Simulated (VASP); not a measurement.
# WS2 (w_r2.pb) in VASP: single point with PBEsol+D3(BJ)

Aim: the single point of WS2 (w_r2.pb) with PBEsol+D3(BJ).

Program: VASP 6.6.1. These are calculated values, not measurements. Logs are shortened: lines on timing, memory, paths and dates and some standing lists are left out, and cuts for length are marked.

**1. The cell of the first run**

The cell holds a slab with vacuum, 3 atoms: a = 3.124 Å, b = 3.124 Å, c = 24.970 Å, α = 90.00°, β = 90.00°, γ = 120.00°.

**2. Single point, PBEsol+D3(BJ)**

The input, INCAR:

```
PREC = Accurate ; ENCUT = 400
EDIFF = 1E-6 ; ISMEAR = 0
SIGMA = 0.04 ; LREAL = F
LASPH = T ; NELM = 120
ALGO = Normal ; ISIF = 2
LWAVE = F ; LCHARG = F
LDIPOL = T ; IDIPOL = 3
DIPOL = 0.5 0.5 0.611 ; GGA = PS
IVDW = 12 ; NBANDS = 20
GGA_COMPAT = F ; NELMDL = -8
```

The input, KPOINTS:

```
regular mesh
0
Gamma
  12 12 1
```

The input, POSCAR:

```
WS2
1.0
    3.1238469090      0.0000000000      0.0000000000
   -1.5619234545      2.7053307807      0.0000000000
    0.0000000000      0.0000000000     24.9702564757
S W
2 1
Direct
    0.3333333333      0.6666666667      0.5458080003
    0.3333333333      0.6666666667      0.6753442707
    0.6666666667      0.3333333333      0.6131166762
```

Potentials or basis: VASP PAW PBE potentials, release 64 (S, W_sv).

On the command line:

```sh
cat potpaw_PBE.64/S/POTCAR potpaw_PBE.64/W_sv/POTCAR > POTCAR
mpirun -np 1 vasp_std > vasp.out
```

OUTCAR:

```text
PREC = Accurate
   ENCUT = 400
   EDIFF = 1E-6
   ISMEAR = 0
   LREAL = F
   LASPH = T
   NELM = 120
   ISIF = 2
   GGA = PS
   IVDW = 12
   NELMDL = -8
 IVDW          = 12

 ion  position               nearest neighbor table
   1  0.333  0.667  0.546-   3 2.47   3 2.47   3 2.47
   2  0.333  0.667  0.675-   3 2.38   3 2.38   3 2.38
   3  0.667  0.333  0.613-   2 2.38   2 2.38   2 2.38   1 2.47   1 2.47   1 2.47

  LATTYP: Found a hexagonal cell.
 ALAT       =     3.1238469090
 C/A-ratio  =     7.9934315615

  Lattice vectors:

 A1 = (   3.1238469090,   0.0000000000,   0.0000000000)
 A2 = (  -1.5619234545,   2.7053307807,   0.0000000000)
 A3 = (   0.0000000000,   0.0000000000,  24.9702564757)

Analysis of symmetry for initial positions (statically):
=====================================================================
 Subroutine PRICEL returns:
 Original cell was already a primitive cell.

 Routine SETGRP: Setting up the symmetry group for a
 hexagonal supercell.

 Subroutine GETGRP returns: Found  6 space group operations
 (whereof  6 operations were pure point group operations)
 out of a pool of 24 trial point group operations.

The static configuration has the point symmetry C_3v.

Analysis of symmetry for dynamics (positions and initial velocities):
=====================================================================
 Subroutine PRICEL returns:
 Original cell was already a primitive cell.

 Routine SETGRP: Setting up the symmetry group for a
 hexagonal supercell.

 Subroutine GETGRP returns: Found  6 space group operations
 (whereof  6 operations were pure point group operations)
 out of a pool of 24 trial point group operations.

The dynamic configuration has the point symmetry C_3v.

 Subroutine INISYM returns: Found  6 space group operations
 (whereof  6 operations are pure point group operations),
 and found     1 'primitive' translations

----------------------------------------------------------------------------------------

                                     Primitive cell

  volume of cell :     211.0246

  direct lattice vectors                    reciprocal lattice vectors
     3.123846909  0.000000000  0.000000000     0.320118120  0.184820283  0.000000000
    -1.561923455  2.705330781  0.000000000     0.000000000  0.369640566  0.000000000
     0.000000000  0.000000000 24.970256476     0.000000000  0.000000000  0.040047646

  length of vectors
     3.123846909  3.123846909 24.970256476     0.369640566  0.369640566  0.040047646

  position of ions in fractional coordinates (direct lattice)
     0.333333333  0.666666667  0.545808000
     0.333333333  0.666666667  0.675344271
     0.666666667  0.333333333  0.613116676

  ion indices of the primitive-cell ions
   primitive index   ion index
                 1           1
                 2           2
                 3           3

----------------------------------------------------------------------------------------

 KPOINTS: regular mesh

Automatic generation of k-mesh.
 Grid dimensions read from file:
 generate k-points for:   12   12    1

 Generating k-lattice:

  Cartesian coordinates                     Fractional coordinates (reciprocal lattice)
     0.026676510  0.015401690  0.000000000     0.083333333  0.000000000  0.000000000
     0.000000000  0.030803380  0.000000000     0.000000000  0.083333333  0.000000000
     0.000000000  0.000000000  0.040047646     0.000000000  0.000000000  1.000000000

  Length of vectors
     0.030803380  0.030803380  0.040047646

  Shift w.r.t. Gamma in fractional coordinates (k-lattice)
     0.000000000  0.000000000  0.000000000

 Subroutine IBZKPT returns following result:
 ===========================================

 Found     19 irreducible k-points:

 Following reciprocal coordinates:
            Coordinates               Weight
  0.000000  0.000000  0.000000      1.000000
  0.083333  0.000000  0.000000      6.000000
  0.166667  0.000000  0.000000      6.000000
  0.250000  0.000000  0.000000      6.000000
  0.333333  0.000000  0.000000      6.000000
  0.416667  0.000000  0.000000      6.000000
[... 11 lines left out ...]
  0.333333  0.250000  0.000000     12.000000
  0.333333  0.333333  0.000000      2.000000
   k-points           NKPTS =     19   k-points in BZ     NKDIM =     19   number of bands    NBANDS=     20
   number of dos      NEDOS =    301   number of ions     NIONS =      3
   total plane-waves  NPLWV =  67200
   dimension x,y,z NGX =    20 NGY =   20 NGZ =  168
   dimension x,y,z NGXF=    40 NGYF=   40 NGZF=  336
   ions per type =               2   1
   NGX,Y,Z   is equivalent  to a cutoff of  10.64, 10.64, 11.19 a.u.
   NGXF,Y,Z  is equivalent  to a cutoff of  21.29, 21.29, 22.37 a.u.
 SYSTEM =  unknown system
   PREC   = accura    normal or accurate (medium, high low for compatibility)
   ISTART =      0    job   : 0-new  1-cont  2-samecut
   ICHARG =      2    charge: 1-file 2-atom 10-const
   ISPIN  =      1    spin polarized calculation?
   LNONCOLLINEAR =      F non collinear calculations
   LSORBIT =      F    spin-orbit coupling
   LASPH  =      T    aspherical Exc in radial PAW
   ENCUT  =  400.0 eV  29.40 Ry    5.42 a.u.   5.09  5.09 40.72*2*pi/ulx,y,z
   NELM   =    120;   NELMIN=  2; NELMDL= -8     # of ELM steps
   EDIFF  = 0.1E-05   stopping-criterion for ELM
   LREAL  =      F    real-space projection
[... 7 lines left out ...]
   TEBEG  =    0.0;   TEEND  =   0.0 temperature during run
   PSTRESS=    0.0 pullay stress
   NELECT =      26.0000    total number of electrons
   NUPDOWN=      -1.0000    fix difference up-down
   EMIN   =  10.00;   EMAX   =-10.00  energy-range for DOS
   EFERMI =   0.00;   METHOD = LEGACY
   ISMEAR =     0;   SIGMA  =   0.04  broadening in eV -4-tet -1-fermi 0-gaus
   EFERMI_NEDOS =   21; number of points for ismear=-14 and -15
   IALGO  =     38    algorithm
   IMIX   =      4    mixing-type and parameters
     AMIX     =   0.40;   BMIX     =  1.00
     AMIX_MAG =   1.60;   BMIX_MAG =  1.00
  volume/ion in A,a.u.               =      70.34       474.69
  Fermi-wavevector in a.u.,A,eV,Ry     =   0.814620  1.539408  9.028898  0.663605
  Thomas-Fermi vector in A             =   1.924560
   LORBIT       =      0    0 simple, 1 ext, 2 COOP (PROOUT), +10 PAW based schemes
   GGA     = PS    functional components
   LHFCALC =     F    Hartree Fock is set to
   AEXX    =    0.0000 exact exchange contribution
   IVDW    =    12    specifies the selected vdW correction
   LEPSILON=     F    determine dielectric tensor
   LRPA    =     F    only Hartree local field effects (RPA)
 non-spin polarized calculation
 Gauss-broadening in eV      SIGMA  =   0.04
  energy-cutoff  :      400.00
  volume of cell :      211.02
 maximum number of plane-waves:      3869
   NGX = 11   NGY = 11   NGZ = 81

 dipolmoment           0.000000      0.000000     -0.005314 electrons x Angstroem

 number of electron      26.0000002 magnetization

 dipolmoment           0.000000      0.000000      0.002359 electrons x Angstroem

 Free energy of the ion-electron system (eV)
  ---------------------------------------------------
  ext. energy  EPLUGINS =         0.00000000
  ---------------------------------------------------
  free energy    TOTEN  =       -25.14657440 eV

  energy without entropy =      -25.14657440  energy(sigma->0) =      -25.14657440

 E-fermi :  -2.0998     XC(G=0):  -3.1935

 val. band max:       -2.5141974044   @ k =   0.3333   0.3333   0.0000
 cond. band min:      -0.7263523891   @ k =   0.1667   0.1667   0.0000
 fundamental gap:      1.7878450153
 Fermi energy:        -2.0998399550

 k-point     1 :       0.0000    0.0000    0.0000
  band No.  band energies     occupation
      1     -76.4480      2.00000
      2     -40.7240      2.00000
      3     -40.4942      2.00000
      4     -40.4942      2.00000
      5     -17.3299      2.00000
      6     -15.7889      2.00000
[... 12 lines left out ...]
     19       2.8411      0.00000
     20       3.1524      0.00000

 k-point     2 :       0.0833    0.0000    0.0000
  band No.  band energies     occupation
      1     -76.4465      2.00000
      2     -40.7191      2.00000
      3     -40.5216      2.00000
      4     -40.5005      2.00000
      5     -17.2084      2.00000
      6     -15.7367      2.00000
[... 12 lines left out ...]
     19       2.9891      0.00000
     20       3.3876      0.00000

 k-point     3 :       0.1667    0.0000    0.0000
  band No.  band energies     occupation
      1     -76.4425      2.00000
      2     -40.7058      2.00000
      3     -40.5959      2.00000
      4     -40.5179      2.00000
      5     -16.8618      2.00000
      6     -15.5875      2.00000
[... 12 lines left out ...]
     19       3.4101      0.00000
     20       3.8512      0.00000

 k-point     4 :       0.2500    0.0000    0.0000
  band No.  band energies     occupation
      1     -76.4371      2.00000
      2     -40.6975      2.00000
      3     -40.6860      2.00000
      4     -40.5415      2.00000
      5     -16.3450      2.00000
      6     -15.3638      2.00000
[... 12 lines left out ...]
     19       4.0515      0.00000
     20       4.5083      0.00000

 k-point     5 :       0.3333    0.0000    0.0000
  band No.  band energies     occupation
      1     -76.4316      2.00000
      2     -40.7948      2.00000
      3     -40.6688      2.00000
      4     -40.5650      2.00000
      5     -15.7599      2.00000
      6     -15.1052      2.00000
[... 12 lines left out ...]
     19       4.7135      0.00000
     20       4.8712      0.00000

 k-point     6 :       0.4167    0.0000    0.0000
  band No.  band energies     occupation
      1     -76.4277      2.00000
      2     -40.8659      2.00000
      3     -40.6554      2.00000
      4     -40.5821      2.00000
      5     -15.2810      2.00000
      6     -14.8665      2.00000
[... 12 lines left out ...]
     19       4.9148      0.00000
     20       5.0767      0.00000

 k-point     7 :       0.5000    0.0000    0.0000
  band No.  band energies     occupation
      1     -76.4262      2.00000
      2     -40.8917      2.00000
      3     -40.6504      2.00000
      4     -40.5883      2.00000
      5     -15.1042      2.00000
      6     -14.7495      2.00000
[... 12 lines left out ...]
     19       4.9789      0.00000
     20       5.2388      0.00000
[... 162 lines left out ...]
 k-point    15 :       0.3333    0.1667    0.0000
  band No.  band energies     occupation
      1     -76.4262      2.00000
      2     -40.8421      2.00000
      3     -40.6505      2.00000
      4     -40.6401      2.00000
      5     -15.1192      2.00000
      6     -14.7476      2.00000
[... 12 lines left out ...]
     19       5.6644      0.00000
     20       6.0238      0.00000

 k-point    16 :       0.4167    0.1667    0.0000
  band No.  band energies     occupation
      1     -76.4249      2.00000
      2     -40.8592      2.00000
      3     -40.6511      2.00000
      4     -40.6461      2.00000
      5     -14.9725      2.00000
      6     -14.6293      2.00000
[... 12 lines left out ...]
     19       5.9842      0.00000
     20       6.7174      0.00000

 k-point    17 :       0.2500    0.2500    0.0000
  band No.  band energies     occupation
      1     -76.4262      2.00000
      2     -40.8185      2.00000
      3     -40.6645      2.00000
      4     -40.6505      2.00000
      5     -15.1247      2.00000
      6     -14.7463      2.00000
[... 12 lines left out ...]
     19       5.5453      0.00000
     20       6.0523      0.00000

 k-point    18 :       0.3333    0.2500    0.0000
  band No.  band energies     occupation
      1     -76.4242      2.00000
      2     -40.8229      2.00000
      3     -40.7048      2.00000
      4     -40.6437      2.00000
      5     -14.8978      2.00000
      6     -14.5550      2.00000
[... 12 lines left out ...]
     19       5.2838      0.00000
     20       6.6389      0.00000

 k-point    19 :       0.3333    0.3333    0.0000
  band No.  band energies     occupation
      1     -76.4235      2.00000
      2     -40.7896      2.00000
      3     -40.7549      2.00000
      4     -40.6413      2.00000
      5     -14.8213      2.00000
      6     -14.4725      2.00000
[... 12 lines left out ...]
     19       4.7500      0.00000
     20       6.8280      0.00000

------------------------ aborting loop because EDIFF is reached ----------------------------------------

 vacuum level on the upper side and lower side of the slab       (xc-potential included)         0.016        -0.033

 Edisp (eV)   -0.75196

 E8    (eV) :    -0.5068

  FORCE on cell =-STRESS in cart. coord.  units (eV):
  Direction    XX          YY          ZZ          XY          YZ          ZX
  --------------------------------------------------------------------------------------
  -------------------------------------------------------------------------------------
  Total      -0.82724    -0.82724    -2.67215     0.00000     0.00000     0.00000
  in kB      -6.28070    -6.28070   -20.28799     0.00000     0.00000     0.00000
  external pressure =      -10.95 kB  Pullay stress =        0.00 kB

 VOLUME and BASIS-vectors are now :
 -----------------------------------------------------------------------------
  energy-cutoff  :      400.00
  volume of cell :      211.02
      direct lattice vectors                 reciprocal lattice vectors
     3.123846909  0.000000000  0.000000000     0.320118120  0.184820283  0.000000000
    -1.561923455  2.705330781  0.000000000     0.000000000  0.369640566  0.000000000
     0.000000000  0.000000000 24.970256476     0.000000000  0.000000000  0.040047646

 POSITION                                       TOTAL-FORCE (eV/Angst)
 -----------------------------------------------------------------------------------
     -0.00000      1.80355     13.62897        -0.000000      0.000000      1.756745
     -0.00000      1.80355     16.86352         0.000000     -0.000000      0.198654
      1.56192      0.90178     15.30968        -0.000000      0.000000     -1.955399
 -----------------------------------------------------------------------------------
    total drift:                               -0.000000      0.000000     -0.000178

  FREE ENERGIE OF THE ION-ELECTRON SYSTEM (eV)
  ---------------------------------------------------
  free  energy   TOTEN  =       -25.8985360429 eV

  energy  without entropy=      -25.8985360429  energy(sigma->0) =      -25.89853604

 vacuum level on the upper side and lower side of the slab         3.141         3.090
```

Run time: 69 s. Hardware: 1 thread of Intel Xeon Platinum 8375C at 2.90GHz (Ice Lake), shared host; peak memory 0.26 GiB.

What came out:

| Item | Value |
| --- | --- |
| Free energy | -25.8985 eV |
| Largest force | 1.955 eV/Å |
| Band gap on the k mesh | 1.79 eV, indirect (least direct gap 2.15 eV) |
| Dispersion energy per atom | -0.251 eV |

Forces in eV/Å, atoms in the order of the input:
```
S    0.000  0.000  1.757
S    0.000  0.000  0.199
W    0.000  0.000 -1.955
```

Caveat: the PAW data sets were made with another functional, which shifts forces and pressure a little; spin-orbit coupling is left out, which moves the levels of the heavy elements.
